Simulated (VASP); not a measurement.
# PtS2H4 in VASP: single point with PBE

Aim: the single point of PtS2H4 with PBE.

Everything below comes from runs of VASP 6.6.1. Logs are shortened: lines on timing, memory, paths and dates and some standing lists are left out, and cuts for length are marked.

## Step 1: The cell of the first run

The cell holds a molecule in a box, 7 atoms: a = 10.390 Å, b = 11.680 Å, c = 14.410 Å, α = 90.00°, β = 90.00°, γ = 90.00°.

## Step 2: Single point, PBE

The input, INCAR:

```
  ALGO = Normal
  EDIFF = 1E-6
  ENCUT = 430
  GGA = PE
  GGA_COMPAT = F
  ISIF = 2
  ISMEAR = 0
  LASPH = T
  LCHARG = T
  LELF = T
  LREAL = F
  LVHAR = T
  LWAVE = F
  NBANDS = 26
  NELM = 120
  NELMDL = -8
  PREC = Accurate
  SIGMA = 0.01
```

The input, KPOINTS:

```
k-points
0
Gamma
  1 1 1
```

The input, POSCAR:

```
H4PtS2
1.0
   10.3900000000      0.0000000000      0.0000000000
    0.0000000000     11.6800000000      0.0000000000
    0.0000000000      0.0000000000     14.4100000000
Pt S H
1 2 4
Direct
    0.5437362800      0.4999143800      0.5000124900
    0.5564427300      0.5022149000      0.6550999300
    0.5564427300      0.4976130100      0.3449250500
    0.5670442700      0.6145539400      0.6802428900
    0.4331087600      0.4976215800      0.6877418500
    0.5670442700      0.3852739700      0.3197821000
    0.4331087600      0.5022063400      0.3122831400
```

Potentials or basis: VASP PAW PBE potentials, release 64 (Pt_sv_GW, S, H).

The run is started by

```console
$ cat potpaw_PBE.64/Pt_sv_GW/POTCAR potpaw_PBE.64/S/POTCAR potpaw_PBE.64/H/POTCAR > POTCAR
$ mpirun -np 1 vasp_gam > vasp.out
```

OUTCAR:

```text
EDIFF = 1E-6
   ENCUT = 430
   GGA = PE
   ISIF = 2
   ISMEAR = 0
   LASPH = T
   LREAL = F
   NELM = 120
   NELMDL = -8
   PREC = Accurate

 ion  position               nearest neighbor table
   1  0.544  0.500  0.500-   2 2.24   3 2.24
   2  0.556  0.502  0.655-   4 1.37   5 1.37   1 2.24
   3  0.556  0.498  0.345-   6 1.37   7 1.37   1 2.24
   4  0.567  0.615  0.680-   2 1.37
   5  0.433  0.498  0.688-   2 1.37
   6  0.567  0.385  0.320-   3 1.37
   7  0.433  0.502  0.312-   3 1.37

  LATTYP: Found a simple orthorhombic cell.
 ALAT       =    10.3900000000
 B/A-ratio  =     1.1241578441
 C/A-ratio  =     1.3869104909

  Lattice vectors:

 A1 = (  10.3900000000,   0.0000000000,   0.0000000000)
 A2 = (   0.0000000000,  11.6800000000,   0.0000000000)
 A3 = (   0.0000000000,   0.0000000000,  14.4100000000)

Analysis of symmetry for initial positions (statically):
=====================================================================
 Subroutine PRICEL returns:
 Original cell was already a primitive cell.

 Routine SETGRP: Setting up the symmetry group for a
 simple orthorhombic supercell.

 Subroutine GETGRP returns: Found  2 space group operations
 (whereof  1 operations were pure point group operations)
 out of a pool of  8 trial point group operations.

The static configuration has the point symmetry C_1 .
 The point group associated with its full space group is C_2 .

Analysis of symmetry for dynamics (positions and initial velocities):
=====================================================================
 Subroutine PRICEL returns:
 Original cell was already a primitive cell.

 Routine SETGRP: Setting up the symmetry group for a
 simple orthorhombic supercell.

 Subroutine GETGRP returns: Found  2 space group operations
 (whereof  1 operations were pure point group operations)
 out of a pool of  8 trial point group operations.

The dynamic configuration has the point symmetry C_1 .
 The point group associated with its full space group is C_2 .

 Subroutine INISYM returns: Found  2 space group operations
 (whereof  1 operations are pure point group operations),
 and found     1 'primitive' translations

----------------------------------------------------------------------------------------

                                     Primitive cell

  volume of cell :    1748.7284

  direct lattice vectors                    reciprocal lattice vectors
    10.390000000  0.000000000  0.000000000     0.096246391  0.000000000  0.000000000
     0.000000000 11.680000000  0.000000000     0.000000000  0.085616438  0.000000000
     0.000000000  0.000000000 14.410000000     0.000000000  0.000000000  0.069396253

  length of vectors
    10.390000000 11.680000000 14.410000000     0.096246391  0.085616438  0.069396253

  position of ions in fractional coordinates (direct lattice)
     0.543736280  0.499914380  0.500012490
     0.556442730  0.502214900  0.655099930
     0.556442730  0.497613010  0.344925050
     0.567044270  0.614553940  0.680242890
     0.433108760  0.497621580  0.687741850
     0.567044270  0.385273970  0.319782100
     0.433108760  0.502206340  0.312283140

  ion indices of the primitive-cell ions
   primitive index   ion index
                 1           1
                 2           2
                 3           3
                 4           4
                 5           5
                 6           6
                 7           7

----------------------------------------------------------------------------------------

 KPOINTS: k-points

Automatic generation of k-mesh.
 Grid dimensions read from file:
 generate k-points for:    1    1    1

 Generating k-lattice:

  Cartesian coordinates                     Fractional coordinates (reciprocal lattice)
     0.096246391  0.000000000  0.000000000     1.000000000  0.000000000  0.000000000
     0.000000000  0.085616438  0.000000000     0.000000000  1.000000000  0.000000000
     0.000000000  0.000000000  0.069396253     0.000000000  0.000000000  1.000000000

  Length of vectors
     0.096246391  0.085616438  0.069396253

  Shift w.r.t. Gamma in fractional coordinates (k-lattice)
     0.000000000  0.000000000  0.000000000

 Subroutine IBZKPT returns following result:
 ===========================================

 Found      1 irreducible k-points:

 Following reciprocal coordinates:
            Coordinates               Weight
  0.000000  0.000000  0.000000      1.000000
   k-points           NKPTS =      1   k-points in BZ     NKDIM =      1   number of bands    NBANDS=     26
   number of dos      NEDOS =    301   number of ions     NIONS =      7
   total plane-waves  NPLWV = 548800
   dimension x,y,z NGX =    70 NGY =   80 NGZ =   98
   dimension x,y,z NGXF=   140 NGYF=  160 NGZF=  196
   ions per type =               1   2   4
   NGX,Y,Z   is equivalent  to a cutoff of  11.20, 11.39, 11.31 a.u.
   NGXF,Y,Z  is equivalent  to a cutoff of  22.40, 22.77, 22.61 a.u.
 SYSTEM =  unknown system
   PREC   = accura    normal or accurate (medium, high low for compatibility)
   ISTART =      0    job   : 0-new  1-cont  2-samecut
   ICHARG =      2    charge: 1-file 2-atom 10-const
   ISPIN  =      1    spin polarized calculation?
   LNONCOLLINEAR =      F non collinear calculations
   LSORBIT =      F    spin-orbit coupling
   LASPH  =      T    aspherical Exc in radial PAW
   ENCUT  =  430.0 eV  31.60 Ry    5.62 a.u.  17.57 19.75 24.36*2*pi/ulx,y,z
   NELM   =    120;   NELMIN=  2; NELMDL= -8     # of ELM steps
   EDIFF  = 0.1E-05   stopping-criterion for ELM
   LREAL  =      F    real-space projection
   EDIFFG = 0.1E-04   stopping-criterion for IOM
   NSW    =      0    number of steps for IOM
   IBRION =     -1    ionic relax: 0-MD 1-quasi-New 2-CG
   NFREE  =      0    steps in history (QN), initial steepest desc. (CG)
   ISIF   =      2    stress and relaxation
   ISYM   =      2    0-nonsym 1-usesym 2-fastsym
   POTIM  = 0.5000    time-step for ionic-motion
   TEBEG  =    0.0;   TEEND  =   0.0 temperature during run
   PSTRESS=    0.0 pullay stress
   NELECT =      34.0000    total number of electrons
   NUPDOWN=      -1.0000    fix difference up-down
   EMIN   =  10.00;   EMAX   =-10.00  energy-range for DOS
   EFERMI =   0.00;   METHOD = LEGACY
   ISMEAR =     0;   SIGMA  =   0.01  broadening in eV -4-tet -1-fermi 0-gaus
   EFERMI_NEDOS =   21; number of points for ismear=-14 and -15
   IALGO  =     38    algorithm
   IMIX   =      4    mixing-type and parameters
     AMIX     =   0.40;   BMIX     =  1.00
     AMIX_MAG =   1.60;   BMIX_MAG =  1.00
  volume/ion in A,a.u.               =     249.82      1685.86
  Fermi-wavevector in a.u.,A,eV,Ry     =   0.440210  0.831877  2.636608  0.193785
  Thomas-Fermi vector in A             =   1.414764
   LORBIT       =      0    0 simple, 1 ext, 2 COOP (PROOUT), +10 PAW based schemes
   GGA     = PE    functional components
   LHFCALC =     F    Hartree Fock is set to
   AEXX    =    0.0000 exact exchange contribution
   IVDW    =     0    specifies the selected vdW correction
   LEPSILON=     F    determine dielectric tensor
   LRPA    =     F    only Hartree local field effects (RPA)
 non-spin polarized calculation
 Gauss-broadening in eV      SIGMA  =   0.01
  energy-cutoff  :      430.00
  volume of cell :     1748.73
 maximum number of plane-waves:     17709
 NGX is ok and might be reduce to    70
   NGX = 35   NGY = 39   NGZ = 49

 number of electron      34.0000003 magnetization

 Free energy of the ion-electron system (eV)
  ---------------------------------------------------
  ext. energy  EPLUGINS =         0.00000000
  ---------------------------------------------------
  free energy    TOTEN  =       -27.23459974 eV

  energy without entropy =      -27.23459974  energy(sigma->0) =      -27.23459974

 E-fermi :  -3.9969     XC(G=0):  -1.0470

 val. band max:       -4.1991255642   @ k =   0.0000   0.0000   0.0000
 cond. band min:      -0.9424356004   @ k =   0.0000   0.0000   0.0000
 fundamental gap:      3.2566899638
 Fermi energy:        -3.9968900447

 k-point     1 :       0.0000    0.0000    0.0000
  band No.  band energies     occupation
      1    -100.0990      2.00000
      2     -54.9756      2.00000
      3     -54.1249      2.00000
      4     -54.1073      2.00000
      5     -19.1642      2.00000
      6     -18.9047      2.00000
[... 18 lines left out ...]
     25       0.6242      0.00000
     26       0.8574      0.00000

------------------------ aborting loop because EDIFF is reached ----------------------------------------

  FORCE on cell =-STRESS in cart. coord.  units (eV):
  Direction    XX          YY          ZZ          XY          YZ          ZX
  --------------------------------------------------------------------------------------
  -------------------------------------------------------------------------------------
  Total       -0.5100039     -0.5445521     -2.8323437      0.0000000     -0.0730480      0.0000000
  in kB       -0.4672633     -0.4989162     -2.5949809      0.0000000     -0.0669263      0.0000000
  external PRESSURE =      -1.1870535 kB  Pullay stress =       0.0000000 kB

 VOLUME and BASIS-vectors are now :
 -----------------------------------------------------------------------------
  energy-cutoff  :      430.00
  volume of cell :     1748.73
      direct lattice vectors                 reciprocal lattice vectors
    10.390000000  0.000000000  0.000000000     0.096246391  0.000000000  0.000000000
     0.000000000 11.680000000  0.000000000     0.000000000  0.085616438  0.000000000
     0.000000000  0.000000000 14.410000000     0.000000000  0.000000000  0.069396253

 POSITION                                       TOTAL-FORCE (eV/Angst)
 -----------------------------------------------------------------------------------
      5.64942      5.83900      7.20518         0.026624      0.000000      0.000000
      5.78144      5.86587      9.43999        -0.003556     -0.009755     -0.471054
      5.78144      5.81212      4.97037        -0.003556      0.009755      0.471054
      5.89159      7.17799      9.80230        -0.032161     -0.039095     -0.021590
      4.50000      5.81222      9.91036         0.022405      0.032298     -0.021672
      5.89159      4.50000      4.60806        -0.032161      0.039095      0.021590
      4.50000      5.86577      4.50000         0.022405     -0.032298      0.021672
 -----------------------------------------------------------------------------------
    total drift:                               -0.000577      0.008985     -0.000521

  FREE ENERGIE OF THE ION-ELECTRON SYSTEM (eV)
  ---------------------------------------------------
  free  energy   TOTEN  =       -27.2345997444 eV

  energy  without entropy=      -27.2345997444  energy(sigma->0) =      -27.23459974
```

Run time: 93 s. Hardware: 1 thread of AMD EPYC 9R45 (Zen 5), shared host; peak memory 0.92 GiB.

Results:

- Free energy: -27.2346 eV
- Largest force: 0.471 eV/Å
- Gap between the frontier levels: 3.26 eV

Forces in eV/Å, atoms in the order of the input:
```
Pt   0.027  0.000  0.000
S   -0.004 -0.010 -0.471
S   -0.004  0.010  0.471
H   -0.032 -0.039 -0.022
H    0.022  0.032 -0.022
H   -0.032  0.039  0.022
H    0.022 -0.032  0.022
```

Levels at points of the mesh, in eV from the valence-band top:
```tsv
k point	band 14	band 15	band 16	band 17	band 18	band 19	band 20	band 21
(0.00, 0.00, 0.00)	-0.80	-0.31	-0.01	0.00	3.26	3.31	3.46	3.70
```

Caveat: spin-orbit coupling is left out, which moves the levels of the heavy elements.
